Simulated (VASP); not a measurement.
A run of VASP 6.6.1:

File INCAR:

```
SYSTEM = CdTe
PREC = Accurate
ENCUT = 400
EDIFF = 1E-6
ISMEAR = 0
SIGMA = 0.05
LREAL = .False.
LASPH = .True.
NELM = 120
ALGO = Normal
ISIF = 2
LWAVE = .False.
LCHARG = .False.
LDIPOL = .True.
IDIPOL = 3
DIPOL = 0.5 0.5 0.375
GGA = PE
IVDW = 12
NBANDS = 26
GGA_COMPAT = .False.
NELMDL = -8
```

The input KPOINTS:

```
Automatic mesh
0
Gamma
  6 6 1
  0 0 0
```

File POSCAR:

```
CdTe
1.0
    4.6795460501      0.0000000000      0.0000000000
   -2.3397730250      4.0526057576      0.0000000000
    0.0000000000      0.0000000000     18.5599064158
Cd Te
2 2
Direct
    0.3333333333      0.6666666667      0.2710117764
    0.0000000000      1.0000000000      0.5070018245
    0.6666666667      0.3333333333      0.2424581191
    0.3333333333      0.6666666667      0.4784481672
```

Potentials or basis: VASP PAW PBE potentials, release 64 (Cd, Te).

Launch:

```sh
$ cat potpaw_PBE.64/Cd/POTCAR potpaw_PBE.64/Te/POTCAR > POTCAR
$ mpirun -np 1 vasp_std > vasp.out
```

Hardware: 1 thread of Intel Xeon 8481C, with other jobs on the host.

Q: Estimate the wall time of this run.

A: Run time: 90 s on 1 thread of Intel Xeon 8481C, on a shared host, peak memory 0.36 GiB. Counts: scf iterations 25, k points 7.
